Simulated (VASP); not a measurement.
# Mo (Im-3m) in VASP: notebook

Mo is run at these levels: PBE+D3(BJ); tasks: relaxation of cell and atoms, single point.

Program: VASP 6.6.1. These are calculated values, not measurements. Logs are shortened: lines on timing, memory, paths and dates and some standing lists are left out, and cuts for length are marked.

## Step 1: The cell of the first run

Symmetry: Im-3m, No. 229, cubic system. Conventional cell: a = 3.168 Å, b = 3.168 Å, c = 3.168 Å, α = 90.00°, β = 90.00°, γ = 90.00°. Within 3.6 Å of Mo (site symmetry m-3m) lie 14 Mo at 2.74 to 3.17 Å.

## Step 2: Relaxation of cell and atoms, PBE+D3(BJ)

INCAR

```
ALGO     = Normal         # electronic algorithm
EDIFF    = 1E-7           # SCF threshold, eV
EDIFFG   = -0.05          # ionic threshold
ENCUT    = 500            # plane-wave cutoff, eV
GGA      = PE             # functional
GGA_COMPAT= F            
IBRION   = 2              # ionic algorithm
ISIF     = 3              # what is computed and relaxed
ISMEAR   = 0              # smearing method
IVDW     = 12             # dispersion correction
LASPH    = T              # aspherical terms in the spheres
LCHARG   = F              # write CHGCAR
LREAL    = F              # projectors in reciprocal space
LWAVE    = F              # write WAVECAR
NELM     = 120            # most SCF steps
NELMIN   = 4            
NSW      = 100            # ionic steps
PREC     = Accurate       # precision mode
SIGMA    = 0.1            # smearing width, eV
```

KPOINTS

```
k-points
0
Gamma
  8 8 8
```

POSCAR

```
Mo
1.0
   -1.5838089719      1.5838089719      1.5838089719
    1.5838089719     -1.5838089719      1.5838089719
    1.5838089719      1.5838089719     -1.5838089719
Mo
1
Direct
    0.0000000000      0.0000000000      0.0000000000
```

Potentials or basis: VASP PAW PBE potentials, release 64 (Mo_sv).

The run is started by

```sh
> cat potpaw_PBE.64/Mo_sv/POTCAR > POTCAR
> mpirun -np 1 vasp_std > vasp.out
```

OUTCAR:

```text
EDIFF = 1E-7
   EDIFFG = -0.05
   ENCUT = 500
   GGA = PE
   IBRION = 2
   ISIF = 3
   ISMEAR = 0
   IVDW = 12
   LASPH = T
   LREAL = F
   NELM = 120
   NELMIN = 4
   NSW = 100
   PREC = Accurate
 IVDW          = 12

 ion  position               nearest neighbor table
   1  0.000  0.000  0.000-

  LATTYP: Found a body centered cubic cell.
 ALAT       =     3.1676179438

  Lattice vectors:

 A1 = (  -1.5838089719,   1.5838089719,   1.5838089719)
 A2 = (   1.5838089719,  -1.5838089719,   1.5838089719)
 A3 = (   1.5838089719,   1.5838089719,  -1.5838089719)

Analysis of symmetry for initial positions (statically):
=====================================================================
 Subroutine PRICEL returns:
 Original cell was already a primitive cell.

 Routine SETGRP: Setting up the symmetry group for a
 body centered cubic supercell.

 Subroutine GETGRP returns: Found 48 space group operations
 (whereof 48 operations were pure point group operations)
 out of a pool of 48 trial point group operations.

The static configuration has the point symmetry O_h .

Analysis of symmetry for dynamics (positions and initial velocities):
=====================================================================
 Subroutine PRICEL returns:
 Original cell was already a primitive cell.

 Routine SETGRP: Setting up the symmetry group for a
 body centered cubic supercell.

 Subroutine GETGRP returns: Found 48 space group operations
 (whereof 48 operations were pure point group operations)
 out of a pool of 48 trial point group operations.

The dynamic configuration has the point symmetry O_h .

 Subroutine INISYM returns: Found 48 space group operations
 (whereof 48 operations are pure point group operations),
 and found     1 'primitive' translations

----------------------------------------------------------------------------------------

                                     Primitive cell

  volume of cell :      15.8916

  direct lattice vectors                    reciprocal lattice vectors
    -1.583808972  1.583808972  1.583808972     0.000000000  0.315694638  0.315694638
     1.583808972 -1.583808972  1.583808972     0.315694638  0.000000000  0.315694638
     1.583808972  1.583808972 -1.583808972     0.315694638  0.315694638  0.000000000

  length of vectors
     2.743237609  2.743237609  2.743237609     0.446459639  0.446459639  0.446459639

  position of ions in fractional coordinates (direct lattice)
     0.000000000  0.000000000  0.000000000

  ion indices of the primitive-cell ions
   primitive index   ion index
                 1           1

----------------------------------------------------------------------------------------

 KPOINTS: k-points

Automatic generation of k-mesh.
 Grid dimensions read from file:
 generate k-points for:    8    8    8

 Generating k-lattice:

  Cartesian coordinates                     Fractional coordinates (reciprocal lattice)
     0.000000000  0.039461830  0.039461830     0.125000000  0.000000000  0.000000000
     0.039461830  0.000000000  0.039461830     0.000000000  0.125000000  0.000000000
     0.039461830  0.039461830  0.000000000     0.000000000  0.000000000  0.125000000

  Length of vectors
     0.055807455  0.055807455  0.055807455

  Shift w.r.t. Gamma in fractional coordinates (k-lattice)
     0.000000000  0.000000000  0.000000000

 Subroutine IBZKPT returns following result:
 ===========================================

 Found     29 irreducible k-points:

 Following reciprocal coordinates:
            Coordinates               Weight
  0.000000  0.000000  0.000000      1.000000
  0.125000  0.000000  0.000000     12.000000
  0.250000  0.000000  0.000000     12.000000
  0.375000  0.000000  0.000000     12.000000
  0.500000  0.000000  0.000000      6.000000
  0.125000  0.125000  0.000000     24.000000
[... 16 lines left out ...]
 -0.250000  0.250000  0.250000      6.000000
 -0.375000  0.375000  0.250000     24.000000
 [... further k-points ...]
   k-points           NKPTS =     29   k-points in BZ     NKDIM =     29   number of bands    NBANDS=     11
   number of dos      NEDOS =    301   number of ions     NIONS =      1
   total plane-waves  NPLWV =   8000
   dimension x,y,z NGX =    20 NGY =   20 NGZ =   20
   dimension x,y,z NGXF=    40 NGYF=   40 NGZF=   40
   ions per type =               1
   NGX,Y,Z   is equivalent  to a cutoff of  12.12, 12.12, 12.12 a.u.
   NGXF,Y,Z  is equivalent  to a cutoff of  24.24, 24.24, 24.24 a.u.
 SYSTEM =  unknown system
   PREC   = accura    normal or accurate (medium, high low for compatibility)
   ISTART =      0    job   : 0-new  1-cont  2-samecut
   ICHARG =      2    charge: 1-file 2-atom 10-const
   ISPIN  =      1    spin polarized calculation?
   LNONCOLLINEAR =      F non collinear calculations
   LSORBIT =      F    spin-orbit coupling
   LASPH  =      T    aspherical Exc in radial PAW
   ENCUT  =  500.0 eV  36.75 Ry    6.06 a.u.   5.00  5.00  5.00*2*pi/ulx,y,z
   NELM   =    120;   NELMIN=  4; NELMDL= -5     # of ELM steps
   EDIFF  = 0.1E-06   stopping-criterion for ELM
   LREAL  =      F    real-space projection
   EDIFFG = -.5E-01   stopping-criterion for IOM
   NSW    =    100    number of steps for IOM
   IBRION =      2    ionic relax: 0-MD 1-quasi-New 2-CG
   NFREE  =      1    steps in history (QN), initial steepest desc. (CG)
   ISIF   =      3    stress and relaxation
   ISYM   =      2    0-nonsym 1-usesym 2-fastsym
   POTIM  = 0.5000    time-step for ionic-motion
   TEBEG  =    0.0;   TEEND  =   0.0 temperature during run
   PSTRESS=    0.0 pullay stress
   NELECT =      14.0000    total number of electrons
   NUPDOWN=      -1.0000    fix difference up-down
   EMIN   =  10.00;   EMAX   =-10.00  energy-range for DOS
   EFERMI =   0.00;   METHOD = LEGACY
   ISMEAR =     0;   SIGMA  =   0.10  broadening in eV -4-tet -1-fermi 0-gaus
   EFERMI_NEDOS =   21; number of points for ismear=-14 and -15
   IALGO  =     38    algorithm
   IMIX   =      4    mixing-type and parameters
     AMIX     =   0.40;   BMIX     =  1.00
     AMIX_MAG =   1.60;   BMIX_MAG =  1.00
  volume/ion in A,a.u.               =      15.89       107.24
  Fermi-wavevector in a.u.,A,eV,Ry     =   1.569380  2.965698 33.510508  2.462953
  Thomas-Fermi vector in A             =   2.671271
   LORBIT       =      0    0 simple, 1 ext, 2 COOP (PROOUT), +10 PAW based schemes
   GGA     = PE    functional components
   LHFCALC =     F    Hartree Fock is set to
   AEXX    =    0.0000 exact exchange contribution
   IVDW    =    12    specifies the selected vdW correction
   LEPSILON=     F    determine dielectric tensor
   LRPA    =     F    only Hartree local field effects (RPA)
 conjugate gradient relaxation of ions
 non-spin polarized calculation
 Gauss-broadening in eV      SIGMA  =   0.10
  energy-cutoff  :      500.00
  volume of cell :       15.89
 maximum number of plane-waves:       420
   NGX =  9   NGY =  9   NGZ =  9

--------------------------------------- Ionic step        1  -------------------------------------------

 number of electron      14.0000005 magnetization

 Free energy of the ion-electron system (eV)
  ---------------------------------------------------
  ext. energy  EPLUGINS =         0.00000000
  ---------------------------------------------------
  free energy    TOTEN  =       -10.91528790 eV

  energy without entropy =      -10.91105254  energy(sigma->0) =      -10.91317022

------------------------ aborting loop because EDIFF is reached ----------------------------------------

 Edisp (eV)   -0.70160

 E8    (eV) :    -0.3305

  FORCE on cell =-STRESS in cart. coord.  units (eV):
  Direction    XX          YY          ZZ          XY          YZ          ZX
  --------------------------------------------------------------------------------------
  -------------------------------------------------------------------------------------
  Total      -0.78718    -0.78718    -0.78718    -0.00000    -0.00000     0.00000
  in kB     -79.36257   -79.36257   -79.36257    -0.00000    -0.00000     0.00000
  external pressure =      -79.36 kB  Pullay stress =        0.00 kB

 VOLUME and BASIS-vectors are now :
 -----------------------------------------------------------------------------
  energy-cutoff  :      500.00
  volume of cell :       15.89
      direct lattice vectors                 reciprocal lattice vectors
    -1.583808972  1.583808972  1.583808972     0.000000000  0.315694638  0.315694638
     1.583808972 -1.583808972  1.583808972     0.315694638  0.000000000  0.315694638
     1.583808972  1.583808972 -1.583808972     0.315694638  0.315694638  0.000000000
[... 40 lines left out ...]
 POSITION                                       TOTAL-FORCE (eV/Angst)
 -----------------------------------------------------------------------------------
      3.04733      0.00000      0.00000         0.000000     -0.000000      0.000000
 -----------------------------------------------------------------------------------
    total drift:                                0.000000     -0.000000      0.000000

  FREE ENERGIE OF THE ION-ELECTRON SYSTEM (eV)
  ---------------------------------------------------
  free  energy   TOTEN  =       -11.5305243456 eV

  energy  without entropy=      -11.5236805568  energy(sigma->0) =      -11.52710245

--------------------------------------- Ionic step        3  -------------------------------------------

 number of electron      13.9999999 magnetization

 Free energy of the ion-electron system (eV)
  ---------------------------------------------------
  ext. energy  EPLUGINS =         0.00000000
  ---------------------------------------------------
  free energy    TOTEN  =       -10.90521888 eV

  energy without entropy =      -10.90055266  energy(sigma->0) =      -10.90288577

 E-fermi :  12.6952     XC(G=0): -13.4687

 val. band max:       12.6697164909   @ k =  -0.2500   0.2500   0.1250
 cond. band min:      12.8461133270   @ k =   0.3750   0.0000   0.0000
 fundamental gap:      0.1763968361
 Fermi energy:        12.6951725294

 k-point     1 :       0.0000    0.0000    0.0000
  band No.  band energies     occupation
      1     -48.4733      2.00000
      2     -21.7071      2.00000
      3     -21.7071      2.00000
      4     -21.7071      2.00000
      5       5.5342      2.00000
      6      11.4214      2.00000
      7      11.4214      2.00000
      8      11.4214      2.00000
      9      14.4985      0.00000
     10      14.4985      0.00000
     11      27.6669      0.00000

 k-point     2 :       0.1250    0.0000    0.0000
  band No.  band energies     occupation
      1     -48.4332      2.00000
      2     -21.9347      2.00000
      3     -21.7774      2.00000
      4     -21.7088      2.00000
      5       6.2036      2.00000
      6      11.0496      2.00000
      7      11.3289      2.00000
      8      12.0737      2.00000
      9      14.0530      0.00000
     10      14.5164      0.00000
     11      28.0960      0.00000
[... 295 lines left out ...]
 k-point    24 :      -0.3750    0.3750    0.2500
  band No.  band energies     occupation
      1     -48.1319      2.00000
      2     -22.7922      2.00000
      3     -22.3768      2.00000
      4     -22.2449      2.00000
      5       8.8035      2.00000
      6       9.3903      2.00000
      7      12.1708      2.00000
      8      13.0218      0.00000
      9      15.7498      0.00000
     10      17.9177      0.00000
     11      26.8020      0.00000

 [... further k-points ...]

------------------------ aborting loop because EDIFF is reached ----------------------------------------

 Edisp (eV)   -0.72411

 E8    (eV) :    -0.3413

  FORCE on cell =-STRESS in cart. coord.  units (eV):
  Direction    XX          YY          ZZ          XY          YZ          ZX
  --------------------------------------------------------------------------------------
  -------------------------------------------------------------------------------------
  Total      -0.02879    -0.02879    -0.02879    -0.00000    -0.00000     0.00000
  in kB      -2.99110    -2.99110    -2.99110    -0.00000    -0.00000     0.00000
  external pressure =       -2.99 kB  Pullay stress =        0.00 kB

 VOLUME and BASIS-vectors are now :
 -----------------------------------------------------------------------------
  energy-cutoff  :      500.00
  volume of cell :       15.42
      direct lattice vectors                 reciprocal lattice vectors
    -1.567966822  1.567966822  1.567966822     0.000000000  0.318884298  0.318884298
     1.567966822 -1.567966822  1.567966822     0.318884298  0.000000000  0.318884298
     1.567966822  1.567966822 -1.567966822     0.318884298  0.318884298  0.000000000

 POSITION                                       TOTAL-FORCE (eV/Angst)
 -----------------------------------------------------------------------------------
      0.00000      0.00000      0.00000         0.000000      0.000000     -0.000000
 -----------------------------------------------------------------------------------
    total drift:                                0.000000     -0.000000      0.000000

  FREE ENERGIE OF THE ION-ELECTRON SYSTEM (eV)
  ---------------------------------------------------
  free  energy   TOTEN  =       -11.6293274794 eV

  energy  without entropy=      -11.6246612591  energy(sigma->0) =      -11.62699437

 reached required accuracy - stopping structural energy minimisation
```

Wall time 11 s (1 thread of Intel Xeon Platinum 8259CL at 2.50GHz (Skylake/Cascade Lake), shared host); peak memory 0.13 GiB.

What came out:

```yaml
Free_energy: -11.6293 eV
Relaxed_volume: 15.42 Å³/atom
Relaxed_cell: a = 2.716 Å, b = 2.716 Å, c = 2.716 Å, α = 109.47°, β = 109.47°, γ = 109.47°
Space_group_after_relaxing_to_0.1_Å: Im-3m (No. 229)
Energy_gained_by_relaxing: 12.4 meV/atom
Ionic_steps: 3
Pressure_after_relaxing: -0.3 GPa
Band_gap_on_the_k_mesh: zero (bands 7 and 8 overlap by 5.45 eV)
Dispersion_energy_per_atom: -0.724 eV
```

The path:
```tsv
step	energy change (eV)	largest force (eV/Å)	pressure (GPa)	volume (Å³)
1	0.0000	0.0000	-7.94	15.89
2	0.0864	0.0000	27.04	14.15
3	-0.0124	0.0000	-0.30	15.42
```

Final structure:
```
CELL_PARAMETERS angstrom
-1.56797 1.56797 1.56797
1.56797 -1.56797 1.56797
1.56797 1.56797 -1.56797
ATOMIC_POSITIONS crystal
Mo 0.00000 0.00000 0.00000
```

Levels at points of the mesh, in eV from the Fermi level:
| k point | band 5 | band 6 | band 7 | band 8 | band 9 | band 10 |
| --- | --- | --- | --- | --- | --- | --- |
| (0.00, 0.00, 0.00) | -7.16 | -1.27 | -1.27 | -1.27 | 1.80 | 1.80 |
| (0.50, 0.00, 0.00) | -5.29 | -3.35 | 1.80 | 1.84 | 2.48 | 4.96 |
| (0.50, 0.50, 0.50) | -5.43 | -5.43 | 4.17 | 4.17 | 4.17 | 9.29 |

## Step 3: Single point, PBE+D3(BJ)

This run uses another cell than the first one, of 15.34 Å³/atom.

INCAR

```
  PREC = Accurate
  ENCUT = 500
  EDIFF = 1E-6
  ISMEAR = 0
  SIGMA = 0.1
  LREAL = F
  LASPH = T
  NELM = 120
  ALGO = Normal
  ISIF = 2
  LWAVE = F
  LCHARG = F
  GGA = PE
  IVDW = 12
  NBANDS = 13
  GGA_COMPAT = F
```

KPOINTS

```
regular mesh
0
Gamma
  18 18 18
```

POSCAR

```
Mo
1.0
   -1.5651247652      1.5651247652      1.5651247652
    1.5651247652     -1.5651247652      1.5651247652
    1.5651247652      1.5651247652     -1.5651247652
Mo
1
Direct
    0.0000000000      0.0000000000      0.0000000000
```

Potentials or basis: VASP PAW PBE potentials, release 64 (Mo_sv).

The run is started by

```sh
> cat potpaw_PBE.64/Mo_sv/POTCAR > POTCAR
> mpirun -np 1 vasp_std > vasp.out
```

Run time: 20 s. Hardware: 1 thread of Intel Xeon Platinum 8259CL at 2.50GHz (Skylake/Cascade Lake), shared host; peak memory 0.16 GiB.

Results (log left out):

```yaml
Free_energy: -11.6506 eV
Pressure: 0.6 GPa
Band_gap_on_the_k_mesh: zero (bands 7 and 8 overlap by 5.49 eV)
Dispersion_energy_per_atom: -0.728 eV
```

Levels at points of the mesh, in eV from the Fermi level:
```
           k point  band 3  band 4  band 5  band 6  band 7  band 8  band 9  band 10  band 11  band 12
(0.00, 0.00, 0.00)  -34.53  -34.53   -7.32   -1.43   -1.43   -1.43    1.67     1.67    14.84    14.84
(0.50, 0.00, 0.00)  -35.00  -34.54   -5.47   -3.52    1.68    1.71    2.36     4.85    11.92    11.97
(0.50, 0.50, 0.50)  -35.55  -35.55   -5.61   -5.61    4.07    4.07    4.07     9.19     9.19     9.19
```

(Continued in part 2 of 2.)

The gap in the log of VASP goes by the Fermi energy; the results here count the filled bands.